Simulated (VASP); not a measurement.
# Co (P6_3/mmc) in VASP: electric field gradients with PBEsol

Aim: the electric field gradients of Co with PBEsol.

Program: VASP 6.6.1. These are calculated values, not measurements. Logs are shortened: lines on timing, memory, paths and dates and some standing lists are left out, and cuts for length are marked.

**1. The cell of the first run**

The structure is hexagonal, space group P6_3/mmc (No. 194). Conventional cell: a = 2.519 Å, b = 2.519 Å, c = 4.214 Å, α = 90.00°, β = 90.00°, γ = 120.00°. Co (site symmetry -6m2) has 12 Co at 2.52 to 2.56 Å within 3.3 Å.

**2. Electric field gradients, PBEsol, collinear spin, ferromagnetic start (zz strain of +3 %)**

INCAR reads:

```
  ALGO = Normal
  EDIFF = 1E-8
  ENCUT = 520
  GGA = PS
  ISIF = 2
  ISMEAR = -1
  ISPIN = 2
  LASPH = T
  LCHARG = F
  LEFG = T
  LMAXMIX = 4
  LORBIT = 11
  LREAL = F
  LWAVE = F
  MAGMOM = 2 2
  NBANDS = 20
  NELM = 150
  PREC = Accurate
  SIGMA = 0.05
```

KPOINTS reads:

```
k-points
0
Gamma
  19 19 10
```

POSCAR reads:

```
Co
1.0
    2.5190008694      0.0000000000      0.0000000000
   -1.2595004347      2.1815187451      0.0000000000
    0.0000000000      0.0000000000      4.2137300000
Co
2
Direct
    0.3333333333      0.6666666667      0.2500000000
    0.6666666667      0.3333333333      0.7500000000
```

Potentials or basis: VASP PAW PBE potentials, release 64 (Co).

Started as:

```console
$ cat potpaw_PBE.64/Co/POTCAR > POTCAR
$ mpirun -np 1 vasp_std > vasp.out
```

OUTCAR:

```text
EDIFF = 1E-8
   ENCUT = 520
   GGA = PS
   ISIF = 2
   ISMEAR = -1
   ISPIN = 2
   LASPH = T
   LORBIT = 11
   LREAL = F
   NELM = 150
   PREC = Accurate

 ion  position               nearest neighbor table
   1  0.333  0.667  0.250-   2 2.56   2 2.56   2 2.56   2 2.56   2 2.56   2 2.56
   2  0.667  0.333  0.750-   1 2.56   1 2.56   1 2.56   1 2.56   1 2.56   1 2.56

  LATTYP: Found a hexagonal cell.
 ALAT       =     2.5190008694
 C/A-ratio  =     1.6727783032

  Lattice vectors:

 A1 = (   2.5190008694,   0.0000000000,   0.0000000000)
 A2 = (  -1.2595004347,   2.1815187451,   0.0000000000)
 A3 = (   0.0000000000,   0.0000000000,   4.2137300000)

Analysis of symmetry for initial positions (statically):
=====================================================================
 Subroutine PRICEL returns:
 Original cell was already a primitive cell.

 Routine SETGRP: Setting up the symmetry group for a
 hexagonal supercell.

 Subroutine GETGRP returns: Found 24 space group operations
 (whereof 12 operations were pure point group operations)
 out of a pool of 24 trial point group operations.

The static configuration has the point symmetry D_3d.
 The point group associated with its full space group is D_6h.

Analysis of symmetry for dynamics (positions and initial velocities):
=====================================================================
 Subroutine PRICEL returns:
 Original cell was already a primitive cell.

 Routine SETGRP: Setting up the symmetry group for a
 hexagonal supercell.

 Subroutine GETGRP returns: Found 24 space group operations
 (whereof 12 operations were pure point group operations)
 out of a pool of 24 trial point group operations.

The dynamic configuration has the point symmetry D_3d.
 The point group associated with its full space group is D_6h.

Analysis of structural, dynamic, and magnetic symmetry:
=====================================================================
 Subroutine PRICEL returns:
 Original cell was already a primitive cell.

 Routine SETGRP: Setting up the symmetry group for a
 hexagonal supercell.

 Subroutine GETGRP returns: Found 24 space group operations
 (whereof 12 operations were pure point group operations)
 out of a pool of 24 trial point group operations.

The overall configuration has the point symmetry D_3d.
 The point group associated with its full space group is D_6h.

 Subroutine INISYM returns: Found 24 space group operations
 (whereof 12 operations are pure point group operations),
 and found     1 'primitive' translations

----------------------------------------------------------------------------------------

                                     Primitive cell

  volume of cell :      23.1555

  direct lattice vectors                    reciprocal lattice vectors
     2.519000869  0.000000000  0.000000000     0.396982793  0.229198122  0.000000000
    -1.259500435  2.181518745  0.000000000     0.000000000  0.458396244  0.000000000
     0.000000000  0.000000000  4.213730000     0.000000000  0.000000000  0.237319430

  length of vectors
     2.519000869  2.519000869  4.213730000     0.458396244  0.458396244  0.237319430

  position of ions in fractional coordinates (direct lattice)
     0.333333333  0.666666667  0.250000000
     0.666666667  0.333333333  0.750000000

  ion indices of the primitive-cell ions
   primitive index   ion index
                 1           1
                 2           2

----------------------------------------------------------------------------------------

 KPOINTS: k-points

Automatic generation of k-mesh.
 Grid dimensions read from file:
[... 63 lines left out ...]
   ENCUT  =  520.0 eV  38.22 Ry    6.18 a.u.   4.68  4.68  7.83*2*pi/ulx,y,z
   NELM   =    150;   NELMIN=  2; NELMDL= -5     # of ELM steps
   EDIFF  = 0.1E-07   stopping-criterion for ELM
   LREAL  =      F    real-space projection
   EDIFFG = 0.1E-06   stopping-criterion for IOM
   NSW    =      0    number of steps for IOM
   IBRION =     -1    ionic relax: 0-MD 1-quasi-New 2-CG
   NFREE  =      0    steps in history (QN), initial steepest desc. (CG)
   ISIF   =      2    stress and relaxation
   ISYM   =      2    0-nonsym 1-usesym 2-fastsym
   POTIM  = 0.5000    time-step for ionic-motion
   TEBEG  =    0.0;   TEEND  =   0.0 temperature during run
   PSTRESS=    0.0 pullay stress
   NELECT =      18.0000    total number of electrons
   NUPDOWN=      -1.0000    fix difference up-down
   EMIN   =  10.00;   EMAX   =-10.00  energy-range for DOS
   EFERMI =   0.00;   METHOD = LEGACY
   ISMEAR =    -1;   SIGMA  =   0.05  broadening in eV -4-tet -1-fermi 0-gaus
   EFERMI_NEDOS =   21; number of points for ismear=-14 and -15
   IALGO  =     38    algorithm
   IMIX   =      4    mixing-type and parameters
     AMIX     =   0.40;   BMIX     =  1.00
     AMIX_MAG =   1.60;   BMIX_MAG =  1.00
  volume/ion in A,a.u.               =      11.58        78.13
  Fermi-wavevector in a.u.,A,eV,Ry     =   1.505270  2.844547 30.828585  2.265837
  Thomas-Fermi vector in A             =   2.616141
   LORBIT       =     11    0 simple, 1 ext, 2 COOP (PROOUT), +10 PAW based schemes
   GGA     = PS    functional components
   LHFCALC =     F    Hartree Fock is set to
   AEXX    =    0.0000 exact exchange contribution
   IVDW    =     0    specifies the selected vdW correction
   LEPSILON=     F    determine dielectric tensor
   LRPA    =     F    only Hartree local field effects (RPA)
 spin polarized calculation
  energy-cutoff  :      520.00
  volume of cell :       23.16
 maximum number of plane-waves:       640
 NGX is ok and might be reduce to    20

 number of electron      17.9999991 magnetization       3.3428951

 Free energy of the ion-electron system (eV)
  ---------------------------------------------------
  ext. energy  EPLUGINS =         0.00000000
  ---------------------------------------------------
  free energy    TOTEN  =       -15.28507663 eV

  energy without entropy =      -15.26815357  energy(sigma->0) =      -15.27661510

 E-fermi :   9.2068     XC(G=0): -13.1988

 val. band max:        9.2065769843   @ k =   0.0526   0.0526   0.1000
 cond. band min:       9.2076081723   @ k =   0.1579   0.0526   0.1000
 fundamental gap:      0.0010311880
 Fermi energy:         9.2067625263

 spin component 1

 k-point     1 :       0.0000    0.0000    0.0000
  band No.  band energies     occupation
      1       0.5878      1.00000
      2       4.2750      1.00000
      3       6.5053      1.00000
      4       6.6969      1.00000
      5       6.6969      1.00000
      6       6.9440      1.00000
[... 541 lines left out ...]
     19      31.3670      0.00000
     20      33.3801      0.00000

 [... further k-points ...]

 spin component 2

 k-point     1 :       0.0000    0.0000    0.0000
  band No.  band energies     occupation
      1       0.6415      1.00000
      2       5.2276      1.00000
      3       8.1380      1.00000
      4       8.3666      1.00000
      5       8.3666      1.00000
      6       8.6589      0.99998
[... 541 lines left out ...]
     19      31.7356      0.00000
     20      33.7484      0.00000

 [... further k-points ...]

------------------------ aborting loop because EDIFF is reached ----------------------------------------

  FORCE on cell =-STRESS in cart. coord.  units (eV):
  Direction    XX          YY          ZZ          XY          YZ          ZX
  --------------------------------------------------------------------------------------
  -------------------------------------------------------------------------------------
  Total       -2.6025432     -2.6025432     -3.6996117      0.0000000     -0.0000000      0.0000000
  in kB     -180.0754688   -180.0754688   -255.9839586      0.0000000     -0.0000000      0.0000000
  external PRESSURE =    -205.3782987 kB  Pullay stress =       0.0000000 kB

 VOLUME and BASIS-vectors are now :
 -----------------------------------------------------------------------------
  energy-cutoff  :      520.00
  volume of cell :       23.16
      direct lattice vectors                 reciprocal lattice vectors
     2.519000869  0.000000000  0.000000000     0.396982793  0.229198122  0.000000000
    -1.259500435  2.181518745  0.000000000     0.000000000  0.458396244  0.000000000
     0.000000000  0.000000000  4.213730000     0.000000000  0.000000000  0.237319430

 POSITION                                       TOTAL-FORCE (eV/Angst)
 -----------------------------------------------------------------------------------
     -0.00000      1.45435      1.05343         0.000000     -0.000000      0.000000
      1.25950      0.72717      3.16030        -0.000000      0.000000      0.000000
 -----------------------------------------------------------------------------------
    total drift:                               -0.000000      0.000000     -0.000000

  FREE ENERGIE OF THE ION-ELECTRON SYSTEM (eV)
  ---------------------------------------------------
  free  energy   TOTEN  =       -15.2850766302 eV

  energy  without entropy=      -15.2681535669  energy(sigma->0) =      -15.27661510

 Electric field gradients (V/A^2)
---------------------------------------------------------------------
 ion       V_xx      V_yy      V_zz      V_xy      V_xz      V_yz
---------------------------------------------------------------------
   1      -3.790    -3.790     7.580    -0.000     0.000    -0.000
   2      -3.790    -3.790     7.580    -0.000    -0.000     0.000
---------------------------------------------------------------------

 Electric field gradients after diagonalization (V/A^2)
 (convention: |V_zz| > |V_xx| > |V_yy|)
----------------------------------------------------------------------
 ion       V_xx      V_yy      V_zz     asymmetry (V_yy - V_xx)/ V_zz
----------------------------------------------------------------------
   1      -3.790    -3.790     7.580       0.000
   2      -3.790    -3.790     7.580       0.000
----------------------------------------------------------------------

           NMR quadrupolar parameters

 Cq : quadrupolar parameter    Cq=e*Q*V_zz/h
 eta: asymmetry parameters     (V_yy - V_xx)/ V_zz
 Q  : nuclear electric quadrupole moment in mb (millibarn)
----------------------------------------------------------------------
 ion       Cq(MHz)       eta       Q (mb)
----------------------------------------------------------------------
   1       0.018       0.000       1.000
   2       0.018       0.000       1.000
----------------------------------------------------------------------

 total charge

# of ion       s       p       d       tot
------------------------------------------
    1        0.464   0.472   7.215   8.151
    2        0.464   0.472   7.215   8.151
--------------------------------------------------
tot          0.928   0.944  14.430  16.303

 magnetization (x)

# of ion       s       p       d       tot
------------------------------------------
    1       -0.013  -0.048   1.758   1.697
    2       -0.013  -0.048   1.758   1.697
--------------------------------------------------
tot         -0.026  -0.096   3.517   3.395
```

Wall time 4.7 min (1 thread of AMD EPYC (Zen 3), shared host); peak memory 0.24 GiB.

Results:

```
Free energy                                           : -15.2851 eV
Pressure                                              : -20.5 GPa
Net moment                                            : 3.34 μB per cell
Site moments                                          : Co +1.70 μB
Largest electric field gradient by atom               : Co +7.6 V/Å²
Valence electrons inside the program's atomic spheres : Co 8.15
```

Stress tensor (GPa, compression positive):
```
-18.01   0.00   0.00
  0.00 -18.01   0.00
  0.00   0.00 -25.60
```

Electric field gradients, principal values (V/Å²):
| atom | least | middle | greatest (by size) |
| --- | --- | --- | --- |
| 1 Co | -3.790 | -3.790 | 7.580 |
| 2 Co | -3.790 | -3.790 | 7.580 |

Caveat: the cell differs from its parent crystal (zz strain of +3 %); the stress differs along the axes, from -26 to -18 GPa; without QUAD_EFG the Cq values of the log hold for a quadrupole moment of 1 mb, not for the nuclei; the PAW data sets were made with another functional, which shifts forces and pressure a little.
